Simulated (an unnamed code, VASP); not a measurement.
**Si4Ni2Cl: VASP beside the unnamed code**

INCAR

```
SYSTEM = Si4Ni2Cl
  PREC = Accurate
  ENCUT = 520
  EDIFF = 1E-6
  ISMEAR = 0
  SIGMA = 0.1
  LREAL = .False.
  LASPH = .True.
  NELM = 80
  ALGO = Normal
  ISIF = 2
  LWAVE = .False.
  LCHARG = .False.
  LDIPOL = .True.
  IDIPOL = 3
  DIPOL = 0.5 0.5 0.322
  GGA = PE
  IVDW = 12
  NBANDS = 30
```

KPOINTS

```
regular mesh
0
Gamma
  9 9 1
  0 0 0
```

POSCAR

```
Si4Ni2Cl
1.0
    3.8050033500      0.0000000000      0.0000000000
   -1.9025016750      3.2952295626      0.0000000000
    0.0000000000      0.0000000000     21.9577179380
Si Ni Cl
4 2 1
Direct
    0.0000000000      0.0000000000      0.1821682932
    0.3333333333      0.6666666667      0.2529127174
    0.6666666667      0.3333333333      0.3239192436
    0.0000000000      0.0000000000      0.3897362177
    0.6666666667      0.3333333333      0.2175405053
    0.3333333333      0.6666666667      0.3579573843
    0.6666666667      0.3333333333      0.5309166449
```

Input for the unnamed code:

```yaml
crystal:
  lattice:
    - [3.80500335, 0.0, 0.0]
    - [-1.902501675, 3.2952295626, 0.0]
    - [0.0, 0.0, 21.957717938]
  atoms:
    - { symbol: Si, position: [0.0, 0.0, 0.1821682932] }
    - { symbol: Ni, position: [0.6666666667, 0.3333333333, 0.2175405053] }
    - { symbol: Si, position: [0.3333333333, 0.6666666667, 0.2529127174] }
    - { symbol: Si, position: [0.6666666667, 0.3333333333, 0.3239192436] }
    - { symbol: Ni, position: [0.3333333333, 0.6666666667, 0.3579573843] }
    - { symbol: Si, position: [0.0, 0.0, 0.3897362177] }
    - { symbol: Cl, position: [0.6666666667, 0.3333333333, 0.5309166449] }
basis:
  ecutwfc: 420
kpoints:
  mp_grid: { grid: [9, 9, 1] }
hamiltonian:
  xc: pbe
  pseudopotentials: { kind: paw, paw: { folder: soft_1 } }
  dispersion: d3bj
scf:
  occupations: { method: gaussian, width: 0.1 }
output:
  forces: true
  eigenvalues: true
efield:
  axis: 3
  dipole_correction: true
  ramp_width: 0.04
```

Alike in both runs: task single point; functional PBE; dispersion D3(BJ); k mesh 9 × 9 × 1; occupations gaussian, width 0.1 eV; no spin polarisation.

```csv
,VASP,unnamed code
version,VASP 6.6.1,unnamed code
potentials or method,"VASP PAW PBE potentials, release 64 (Si, Ni, Cl)","scalar-relativistic, plane waves, PAW"
plane-wave cutoff (eV),520,420
valence electrons in the cell,43,59
```

The unnamed code gave:

* gap on the k mesh at the Fermi level (eV): none
* rms of the force components (eV/Å): 0.328

Task: Which values does VASP return?

Result: gap on the k mesh at the Fermi level (eV): none; rms of the force components (eV/Å): 0.327.

A gap of «none» marks a metal or a gap that the smearing closes. VASP's potentials hold 43 valence electrons a cell and the unnamed code's 59, so a difference there can come from the potentials and not from the codes.

Cost of the runs:

- unnamed code: 18 s of wall time on 1 thread of an Intel Xeon Platinum 8488C (Sapphire Rapids), started by `dft run input.yaml --threads 1 --pin off --max-ram 3072MiB --backend cpu --events-out ev --progress --plain --runs-dir out`.

Each run was timed once on a host shared with other jobs, which can slow it. A run may also have computed things that aren't shown. The unnamed code was a development build. These times show the scale of the cost.
